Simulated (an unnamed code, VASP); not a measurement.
# One calculation of SnO2, two programs

Contents of INCAR:

```
PREC = Accurate ; ENCUT = 520
EDIFF = 1E-6 ; ISMEAR = 0
SIGMA = 0.05 ; LREAL = F
LASPH = T ; NELM = 100
ALGO = Normal ; ISIF = 2
LWAVE = F ; LCHARG = T
GGA = PE ; IVDW = 12
LELF = T ; LVHAR = T
NBANDS = 20
```

Contents of KPOINTS:

```
Automatic mesh
0
Gamma
  12 12 12
```

Contents of POSCAR:

```
SnO2
1.0
    1.4877256292      0.8589387925      4.6085688806
   -1.4877256292      0.8589387925      4.6085688806
    0.0000000000     -1.7178775850      4.6085688806
Sn O
1 2
Direct
    0.5000000000      0.5000000000      0.5000000000
    0.2371700000      0.2371700000      0.2371700000
    0.7628300000      0.7628300000      0.7628300000
```

Input for the unnamed code:

```yaml
crystal:
  lattice:
    - [1.4877256292, 0.8589387925, 4.6085688806]
    - [-1.4877256292, 0.8589387925, 4.6085688806]
    - [0.0, -1.717877585, 4.6085688806]
  atoms:
    - { symbol: Sn, position: [0.5, 0.5, 0.5] }
    - { symbol: O, position: [0.23717, 0.23717, 0.23717] }
    - { symbol: O, position: [0.76283, 0.76283, 0.76283] }
basis:
  ecutwfc: 420
kpoints:
  mp_grid: { grid: [12, 12, 12] }
hamiltonian:
  xc: pbe
  dispersion: d3bj
scf:
  occupations: { method: gaussian, width: 0.05 }
output:
  forces: true
  stress: true
  eigenvalues: true
```

Change from the starting cell: strain -0.080 along x and y, -0.040 along z, atoms carried along.

Alike in both runs: task single point; functional PBE; dispersion D3(BJ); k mesh 12 × 12 × 12; occupations gaussian, width 0.05 eV; no spin polarisation.

|  | VASP | unnamed code |
| --- | --- | --- |
| version | VASP 6.6.1 | unnamed code |
| potentials or method | VASP PAW PBE potentials, release 64 (Sn_d, O) | scalar-relativistic, plane waves, PAW |
| plane-wave cutoff (eV) | 520 | 420 |
| valence electrons in the cell | 26 | 26 |

```tsv
	VASP	unnamed code	unnamed code less VASP
gap on the k mesh at the Fermi level (eV)	3.77	3.79	+0.019
least direct gap on the mesh (eV)	4.24	4.25	+0.008
pressure (GPa)	49.6	48.5	-1.09
traceless stress, the component that is largest in VASP (GPa)	-24.01	-23.37	+0.634
rms of the force components (eV/Å)	1.440	1.400	-0.0401
```

Atom by atom the forces differ by 0.040 eV/Å (rms over components). Both programs put the cell under a high pressure, so it lies far from rest at this level.

Cost of the runs:

- unnamed code: 7.3 s of wall time on 1 thread (processor not recorded), started by `dft run input.yaml --threads 1 --pin off --max-ram 1228MiB --backend cpu --events-out ev --progress --plain --runs-dir out`.

Each run was timed once on a shared host, so it is rough. A time includes anything else that the run computed. The unnamed code was a development build.
